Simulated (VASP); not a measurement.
## NaI: single point with PBE

NaI:

```xyz
2
Lattice="0.0000 3.2364 3.2364 3.2364 0.0000 3.2364 3.2364 3.2364 0.0000" Properties=species:S:1:pos:R:3 pbc="T T T"
Na    0.0000    0.0000    0.0000
I     3.2364    3.2364    3.2364
```

```yaml
Program: VASP 6.6.1
Task: single point
Functional: PBE
Potentials_or_basis: VASP PAW PBE potentials, release 64 (Na_pv, I)
Cutoff: 500 eV
k_mesh: 6 × 6 × 6
Occupations: gaussian, width 0.05 eV
Spin: no spin polarisation
Dipole_correction: no
Further_INCAR_settings: ALGO = Normal; EDIFF = 1e-06; NBANDS = 14; ISYM = 0
```

| Item | Value |
| --- | --- |
| Pressure | 0.4 GPa |
| Band gap on the k mesh | 3.64 eV |

Levels at points of the mesh, in eV from the valence-band top:
| k point | band 3 | band 4 | band 5 | band 6 | band 7 | band 8 | band 9 | band 10 | band 11 | band 12 |
| --- | --- | --- | --- | --- | --- | --- | --- | --- | --- | --- |
| (0.00, 0.00, 0.00) | -22.44 | -11.02 | 0.00 | 0.00 | 0.00 | 3.64 | 7.93 | 7.93 | 7.93 | 9.75 |
| (0.50, 0.00, 0.00) | -22.44 | -10.70 | -2.18 | -0.28 | -0.28 | 5.09 | 7.44 | 7.44 | 8.73 | 10.31 |
| (0.00, 0.50, 0.00) | -22.44 | -10.70 | -2.18 | -0.28 | -0.28 | 5.09 | 7.44 | 7.44 | 8.73 | 10.31 |
| (0.00, 0.00, 0.50) | -22.44 | -10.70 | -2.18 | -0.28 | -0.28 | 5.09 | 7.44 | 7.44 | 8.73 | 10.31 |
| (0.50, 0.50, 0.50) | -22.44 | -10.70 | -2.18 | -0.28 | -0.28 | 5.09 | 7.44 | 7.44 | 8.73 | 10.31 |
| (0.50, 0.50, 0.00) | -22.44 | -10.63 | -1.90 | -0.74 | -0.74 | 4.49 | 5.55 | 9.87 | 11.30 | 11.30 |
| (0.00, 0.50, 0.50) | -22.44 | -10.63 | -1.90 | -0.74 | -0.74 | 4.49 | 5.55 | 9.87 | 11.30 | 11.30 |
| (0.50, 0.00, 0.50) | -22.44 | -10.63 | -1.90 | -0.74 | -0.74 | 4.49 | 5.55 | 9.87 | 11.30 | 11.30 |

It took 50 s on 1 thread of Intel(R) Xeon(R) Processor (Emerald Rapids), on a shared host, peak memory 0.26 GiB.

Caveat: spin-orbit coupling is left out, which moves the levels of the heavy elements. PBE gaps usually lie below the measured ones, often by a third to a half.
